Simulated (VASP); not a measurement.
# TiGe4Mo (P4/mmm) in VASP: single point with LDA

Aim: the single point of TiGe4Mo with LDA.

Everything below comes from runs of VASP 6.6.1. Logs are shortened: lines on timing, memory, paths and dates and some standing lists are left out, and cuts for length are marked.

### 1 The cell of the first run

It takes space group P4/mmm (No. 123, tetragonal). Conventional cell: a = 3.342 Å, b = 3.342 Å, c = 8.495 Å, α = 90.00°, β = 90.00°, γ = 90.00°. Within 3.6 Å of Ti (site symmetry 4/mmm) lie 10 Ge at 2.75 to 2.89 Å and 4 Ti at 3.34 Å. Within 3.6 Å of Ge (site symmetry 4mm) lie 4 Ti at 2.75 Å and 9 Ge at 2.79 to 3.34 Å and 1 Mo at 2.84 Å. Ge (site symmetry 4mm) has 9 Ge at 2.72 to 3.34 Å and 4 Mo at 2.73 Å and 1 Ti at 2.89 Å within 3.6 Å. Within 3.6 Å of Mo (site symmetry 4/mmm) lie 10 Ge at 2.73 to 2.84 Å and 4 Mo at 3.34 Å.

### 2 Single point, LDA

INCAR

```
ALGO = Normal
EDIFF = 1E-6
ENCUT = 500
GGA_COMPAT = F
ISIF = 2
ISMEAR = -1
LASPH = T
LCHARG = T
LELF = T
LREAL = F
LVHAR = T
LWAVE = F
NBANDS = 50
NELM = 120
PREC = Accurate
SIGMA = 0.15
```

KPOINTS

```
k-points
0
Gamma
  12 12 6
```

POSCAR

```
TiGe4Mo
1.0
    3.3424849204      0.0000000000      0.0000000000
    0.0000000000      3.3424849204      0.0000000000
    0.0000000000      0.0000000000      8.4953906863
Ti Ge Mo
1 4 1
Direct
    0.5000000000      0.5000000000      0.5000000000
    0.0000000000      0.0000000000      0.6662806662
    0.5000000000      0.5000000000      0.1598343548
    0.0000000000      0.0000000000      0.3337193338
    0.5000000000      0.5000000000      0.8401656452
    0.0000000000      0.0000000000      0.0000000000
```

Potentials or basis: VASP PAW LDA potentials, release 64 (Ti_sv, Ge_d, Mo_sv).

On the command line:

```sh
$ cat potpaw_LDA.64/Ti_sv/POTCAR potpaw_LDA.64/Ge_d/POTCAR potpaw_LDA.64/Mo_sv/POTCAR > POTCAR
$ mpirun -np 1 vasp_std > vasp.out
```

OUTCAR:

```text
EDIFF = 1E-6
   ENCUT = 500
   ISIF = 2
   ISMEAR = -1
   LASPH = T
   LREAL = F
   NELM = 120
   PREC = Accurate

 ion  position               nearest neighbor table
   1  0.500  0.500  0.500-   2 2.75   4 2.75   2 2.75   4 2.75   2 2.75   4 2.75   2 2.75   4 2.75
                             3 2.89   5 2.89
   2  0.000  0.000  0.666-   1 2.75   1 2.75   1 2.75   1 2.75   5 2.79   5 2.79   5 2.79   5 2.79
                             4 2.83   6 2.84
   3  0.500  0.500  0.160-   5 2.72   6 2.73   6 2.73   6 2.73   6 2.73   4 2.79   4 2.79   4 2.79
                             4 2.79   1 2.89
   4  0.000  0.000  0.334-   1 2.75   1 2.75   1 2.75   1 2.75   3 2.79   3 2.79   3 2.79   3 2.79
                             2 2.83   6 2.84
   5  0.500  0.500  0.840-   3 2.72   6 2.73   6 2.73   6 2.73   6 2.73   2 2.79   2 2.79   2 2.79
                             2 2.79   1 2.89
   6  0.000  0.000  0.000-   3 2.73   5 2.73   3 2.73   5 2.73   3 2.73   5 2.73   3 2.73   5 2.73
                             4 2.84   2 2.84

  LATTYP: Found a simple tetragonal cell.
 ALAT       =     3.3424849204
 C/A-ratio  =     2.5416391962

  Lattice vectors:

 A1 = (   3.3424849204,   0.0000000000,   0.0000000000)
 A2 = (   0.0000000000,   3.3424849204,   0.0000000000)
 A3 = (   0.0000000000,   0.0000000000,   8.4953906863)

Analysis of symmetry for initial positions (statically):
=====================================================================
 Subroutine PRICEL returns:
 Original cell was already a primitive cell.

 Routine SETGRP: Setting up the symmetry group for a
 simple tetragonal supercell.

 Subroutine GETGRP returns: Found 16 space group operations
 (whereof 16 operations were pure point group operations)
 out of a pool of 16 trial point group operations.

The static configuration has the point symmetry D_4h.

Analysis of symmetry for dynamics (positions and initial velocities):
=====================================================================
 Subroutine PRICEL returns:
 Original cell was already a primitive cell.

 Routine SETGRP: Setting up the symmetry group for a
 simple tetragonal supercell.

 Subroutine GETGRP returns: Found 16 space group operations
 (whereof 16 operations were pure point group operations)
 out of a pool of 16 trial point group operations.

The dynamic configuration has the point symmetry D_4h.

 Subroutine INISYM returns: Found 16 space group operations
 (whereof 16 operations are pure point group operations),
 and found     1 'primitive' translations

----------------------------------------------------------------------------------------

                                     Primitive cell

  volume of cell :      94.9123

  direct lattice vectors                    reciprocal lattice vectors
     3.342484920  0.000000000  0.000000000     0.299178612  0.000000000  0.000000000
     0.000000000  3.342484920  0.000000000     0.000000000  0.299178612  0.000000000
     0.000000000  0.000000000  8.495390686     0.000000000  0.000000000  0.117710890

  length of vectors
     3.342484920  3.342484920  8.495390686     0.299178612  0.299178612  0.117710890

  position of ions in fractional coordinates (direct lattice)
     0.500000000  0.500000000  0.500000000
     0.000000000  0.000000000  0.666280666
     0.500000000  0.500000000  0.159834355
     0.000000000  0.000000000  0.333719334
     0.500000000  0.500000000  0.840165645
     0.000000000  0.000000000  0.000000000

  ion indices of the primitive-cell ions
   primitive index   ion index
                 1           1
                 2           2
                 3           3
                 4           4
                 5           5
                 6           6

----------------------------------------------------------------------------------------

 KPOINTS: k-points

Automatic generation of k-mesh.
 Grid dimensions read from file:
 generate k-points for:   12   12    6

 Generating k-lattice:

  Cartesian coordinates                     Fractional coordinates (reciprocal lattice)
     0.024931551  0.000000000  0.000000000     0.083333333  0.000000000  0.000000000
     0.000000000  0.024931551  0.000000000     0.000000000  0.083333333  0.000000000
     0.000000000  0.000000000  0.019618482     0.000000000  0.000000000  0.166666667

  Length of vectors
     0.024931551  0.024931551  0.019618482

  Shift w.r.t. Gamma in fractional coordinates (k-lattice)
     0.000000000  0.000000000  0.000000000

 Subroutine IBZKPT returns following result:
 ===========================================

 Found    112 irreducible k-points:

 Following reciprocal coordinates:
            Coordinates               Weight
  0.000000  0.000000  0.000000      1.000000
  0.083333  0.000000  0.000000      4.000000
  0.166667  0.000000  0.000000      4.000000
  0.250000  0.000000  0.000000      4.000000
  0.333333  0.000000  0.000000      4.000000
  0.416667  0.000000  0.000000      4.000000
[... 16 lines left out ...]
  0.333333  0.333333  0.000000      4.000000
  0.416667  0.333333  0.000000      8.000000
 [... further k-points ...]
   k-points           NKPTS =    112   k-points in BZ     NKDIM =    112   number of bands    NBANDS=     50
   number of dos      NEDOS =    301   number of ions     NIONS =      6
   total plane-waves  NPLWV =  36864
   dimension x,y,z NGX =    24 NGY =   24 NGZ =   64
   dimension x,y,z NGXF=    48 NGYF=   48 NGZF=  128
   ions per type =               1   4   1
   NGX,Y,Z   is equivalent  to a cutoff of  11.94, 11.94, 12.52 a.u.
   NGXF,Y,Z  is equivalent  to a cutoff of  23.87, 23.87, 25.05 a.u.
 SYSTEM =  unknown system
   PREC   = accura    normal or accurate (medium, high low for compatibility)
   ISTART =      0    job   : 0-new  1-cont  2-samecut
   ICHARG =      2    charge: 1-file 2-atom 10-const
   ISPIN  =      1    spin polarized calculation?
   LNONCOLLINEAR =      F non collinear calculations
   LSORBIT =      F    spin-orbit coupling
   LASPH  =      T    aspherical Exc in radial PAW
   ENCUT  =  500.0 eV  36.75 Ry    6.06 a.u.   6.09  6.09 15.49*2*pi/ulx,y,z
   NELM   =    120;   NELMIN=  2; NELMDL= -5     # of ELM steps
   EDIFF  = 0.1E-05   stopping-criterion for ELM
   LREAL  =      F    real-space projection
   EDIFFG = 0.1E-04   stopping-criterion for IOM
   NSW    =      0    number of steps for IOM
   IBRION =     -1    ionic relax: 0-MD 1-quasi-New 2-CG
   NFREE  =      0    steps in history (QN), initial steepest desc. (CG)
   ISIF   =      2    stress and relaxation
   ISYM   =      2    0-nonsym 1-usesym 2-fastsym
   POTIM  = 0.5000    time-step for ionic-motion
   TEBEG  =    0.0;   TEEND  =   0.0 temperature during run
   PSTRESS=    0.0 pullay stress
   NELECT =      82.0000    total number of electrons
   NUPDOWN=      -1.0000    fix difference up-down
   EMIN   =  10.00;   EMAX   =-10.00  energy-range for DOS
   EFERMI =   0.00;   METHOD = LEGACY
   ISMEAR =    -1;   SIGMA  =   0.15  broadening in eV -4-tet -1-fermi 0-gaus
   EFERMI_NEDOS =   21; number of points for ismear=-14 and -15
   IALGO  =     38    algorithm
   IMIX   =      4    mixing-type and parameters
     AMIX     =   0.40;   BMIX     =  1.00
     AMIX_MAG =   1.60;   BMIX_MAG =  1.00
  volume/ion in A,a.u.               =      15.82       106.75
  Fermi-wavevector in a.u.,A,eV,Ry     =   1.559213  2.946485 33.077725  2.431144
  Thomas-Fermi vector in A             =   2.662604
   LORBIT       =      0    0 simple, 1 ext, 2 COOP (PROOUT), +10 PAW based schemes
   GGA     = CA    functional components
   LHFCALC =     F    Hartree Fock is set to
   AEXX    =    0.0000 exact exchange contribution
   IVDW    =     0    specifies the selected vdW correction
   LEPSILON=     F    determine dielectric tensor
   LRPA    =     F    only Hartree local field effects (RPA)
 non-spin polarized calculation
  energy-cutoff  :      500.00
  volume of cell :       94.91
 maximum number of plane-waves:      2440
   NGX = 13   NGY = 13   NGZ = 31

 number of electron      82.0000112 magnetization

 Free energy of the ion-electron system (eV)
  ---------------------------------------------------
  ext. energy  EPLUGINS =         0.00000000
  ---------------------------------------------------
  free energy    TOTEN  =       -43.28806775 eV

  energy without entropy =      -43.08086450  energy(sigma->0) =      -43.18446613

 E-fermi :   8.7873     XC(G=0): -12.6365

 val. band max:        8.7834770713   @ k =   0.5000   0.0000   0.0000
 cond. band min:       8.7907813066   @ k =   0.0833   0.0833   0.1667
 fundamental gap:      0.0073042353
 Fermi energy:         8.7872727597

 k-point     1 :       0.0000    0.0000    0.0000
  band No.  band energies     occupation
      1     -51.5870      2.00000
      2     -47.0970      2.00000
      3     -25.8867      2.00000
      4     -25.8231      2.00000
      5     -25.8231      2.00000
      6     -23.8300      2.00000
[... 42 lines left out ...]
     49      12.8266      0.00000
     50      12.8477      0.00000

 k-point     2 :       0.0833    0.0000    0.0000
  band No.  band energies     occupation
      1     -51.5864      2.00000
      2     -47.0965      2.00000
      3     -25.8854      2.00000
      4     -25.8338      2.00000
      5     -25.8222      2.00000
      6     -23.8291      2.00000
[... 42 lines left out ...]
     49      13.0072      0.00000
     50      13.1857      0.00000

 k-point     3 :       0.1667    0.0000    0.0000
  band No.  band energies     occupation
      1     -51.5845      2.00000
      2     -47.0950      2.00000
      3     -25.8819      2.00000
      4     -25.8628      2.00000
      5     -25.8196      2.00000
      6     -23.8266      2.00000
[... 42 lines left out ...]
     49      13.3034      0.00000
     50      13.4743      0.00000

 k-point     4 :       0.2500    0.0000    0.0000
  band No.  band energies     occupation
      1     -51.5820      2.00000
      2     -47.0929      2.00000
      3     -25.9022      2.00000
      4     -25.8772      2.00000
      5     -25.8160      2.00000
      6     -23.8232      2.00000
[... 999 lines left out ...]
 k-point    23 :       0.3333    0.3333    0.0000
  band No.  band energies     occupation
      1     -51.5722      2.00000
      2     -47.0848      2.00000
      3     -25.9279      2.00000
      4     -25.9249      2.00000
      5     -25.8608      2.00000
      6     -23.8116      2.00000
[... 42 lines left out ...]
     49      12.1618      0.00000
     50      12.4637      0.00000

 k-point    24 :       0.4167    0.3333    0.0000
  band No.  band energies     occupation
      1     -51.5704      2.00000
      2     -47.0833      2.00000
      3     -25.9539      2.00000
      4     -25.9227      2.00000
      5     -25.8580      2.00000
      6     -23.8095      2.00000
[... 42 lines left out ...]
     49      12.5326      0.00000
     50      12.8509      0.00000

 [... further k-points ...]
[... 5 lines left out ...]
  --------------------------------------------------------------------------------------
  -------------------------------------------------------------------------------------
  Total       -4.7385151     -4.7385151     -5.0463650      0.0000000      0.0000000      0.0000000
  in kB      -79.9890582    -79.9890582    -85.1857540      0.0000000      0.0000000      0.0000000
  external PRESSURE =     -81.7212902 kB  Pullay stress =       0.0000000 kB

 VOLUME and BASIS-vectors are now :
 -----------------------------------------------------------------------------
  energy-cutoff  :      500.00
  volume of cell :       94.91
      direct lattice vectors                 reciprocal lattice vectors
     3.342484920  0.000000000  0.000000000     0.299178612  0.000000000  0.000000000
     0.000000000  3.342484920  0.000000000     0.000000000  0.299178612  0.000000000
     0.000000000  0.000000000  8.495390686     0.000000000  0.000000000  0.117710890

 POSITION                                       TOTAL-FORCE (eV/Angst)
 -----------------------------------------------------------------------------------
      1.67124      1.67124      4.24770        -0.000000      0.000000      0.000000
      0.00000      0.00000      5.66031        -0.000000      0.000000     -0.057050
      1.67124      1.67124      1.35786         0.000000     -0.000000     -0.123439
      0.00000      0.00000      2.83508        -0.000000      0.000000      0.057050
      1.67124      1.67124      7.13754        -0.000000     -0.000000      0.123439
      0.00000      0.00000      0.00000        -0.000000      0.000000      0.000000
 -----------------------------------------------------------------------------------
    total drift:                                0.000000     -0.000000      0.000000

  FREE ENERGIE OF THE ION-ELECTRON SYSTEM (eV)
  ---------------------------------------------------
  free  energy   TOTEN  =       -43.2880677497 eV

  energy  without entropy=      -43.0808645031  energy(sigma->0) =      -43.18446613
```

It took 7.9 min on 1 thread of Oxide Virtual Turin-like, shared host; peak memory 0.45 GiB.

What came out:

```
Free energy            : -43.2881 eV
Pressure               : -8.2 GPa
Largest force          : 0.123 eV/Å
Band gap on the k mesh : zero (bands 41 and 42 overlap by 1.73 eV)
```

Forces in eV/Å, atoms in the order of the input:
```
Ti   0.000  0.000  0.000
Ge   0.000  0.000 -0.057
Ge   0.000  0.000 -0.123
Ge   0.000  0.000  0.057
Ge   0.000  0.000  0.123
Mo   0.000  0.000  0.000
```

Stress tensor (GPa, compression positive):
```
-8.00  0.00  0.00
 0.00 -8.00  0.00
 0.00  0.00 -8.52
```

Caveat: the cell stands under tension.
